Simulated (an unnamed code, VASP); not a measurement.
# MoS2: VASP beside the unnamed code

The input INCAR:

```
SYSTEM = MoS2
  ALGO = Normal
  EDIFF = 1E-7
  ENCUT = 520
  GGA = PS
  ISIF = 2
  ISMEAR = -1
  LASPH = .True.
  LCHARG = .False.
  LREAL = .False.
  LWAVE = .False.
  NBANDS = 35
  NELM = 80
  PREC = Accurate
  SIGMA = 0.05
```

Contents of KPOINTS:

```
k-points
0
Gamma
  10 10 2
  0 0 0
```

Contents of POSCAR:

```
MoS2
1.0
    3.1845414560      0.0000000000      0.0000000000
   -1.5922707280      2.7578938003      0.0000000000
    0.0000000000      0.0000000000     21.6705347200
Mo S
2 4
Direct
    0.3438410000      0.6682370000      0.8509060000
    0.6779090000      0.3448030000      0.1484600000
    0.6706390000      0.3476130000      0.7784340000
    0.3315440000      0.6662970000      0.0773220000
    0.6510780000      0.3366750000      0.9236970000
    0.3289870000      0.6529680000      0.2183980000
```

File input.yaml:

```yaml
crystal:
  lattice:
    - [3.184541456, 0.0, 0.0]
    - [-1.592270728, 2.7578938003, 0.0]
    - [0.0, 0.0, 21.67053472]
  atoms:
    - { symbol: Mo, position: [0.343841, 0.668237, 0.850906] }
    - { symbol: Mo, position: [0.677909, 0.344803, 0.14846] }
    - { symbol: S, position: [0.670639, 0.347613, 0.778434] }
    - { symbol: S, position: [0.331544, 0.666297, 0.077322] }
    - { symbol: S, position: [0.651078, 0.336675, 0.923697] }
    - { symbol: S, position: [0.328987, 0.652968, 0.218398] }
kpoints:
  mp_grid: { grid: [10, 10, 2] }
scf:
  occupations: { method: fermi_dirac, width: 0.05 }
hamiltonian:
  xc: pbesol
  pseudopotentials: { kind: all_electron, lapw: { basis_error: 0.001 } }
output:
  forces: true
  stress: true
  eigenvalues: true
  populations: true
```

Change from the starting cell: atoms moved at random, drawn with an rms of 0.05 Å.

Alike in both runs: task single point; functional PBEsol; k mesh 10 × 10 × 2; occupations fermi-dirac, width 0.05 eV; no spin polarisation.

|  | VASP | unnamed code |
| --- | --- | --- |
| version | VASP 6.6.1 | unnamed code |
| potentials or method | VASP PAW PBE potentials, release 64 (Mo_sv, S), cutoff 520 eV | all-electron LAPW, scalar-relativistic |

|  | VASP | unnamed code | unnamed code less VASP |
| --- | --- | --- | --- |
| gap on the k mesh at the Fermi level (eV) | 1.31 | 1.30 | -0.011 |
| least direct gap on the mesh (eV) | 1.76 | 1.76 | -0.005 |
| rms of the force components (eV/Å) | 0.548 | 0.549 | +0.0005 |

VASP's potentials were made for PBE, not for PBEsol. Atom by atom the forces differ by 0.001 eV/Å (rms over components). The unnamed code ran all-electron here, and VASP with PAW potentials.

Time and hardware:

|  | VASP | unnamed code |
| --- | --- | --- |
| wall time | not given | 165 s |
| run on | 1 core | 4 threads |
| processor | Intel Xeon 6975P-C (Granite Rapids) | AMD EPYC 7R43 (Zen 3) |
| launch command | `mpirun -np 1 vasp_std > vasp.out` | `dft run input.yaml --threads 4 --pin off --max-ram 12288MiB --backend cpu --events-out ev --progress --plain --runs-dir out` |

Each run was timed once on a host shared with other jobs, which can slow it. A time includes anything else that the run computed. The unnamed code was a development build.
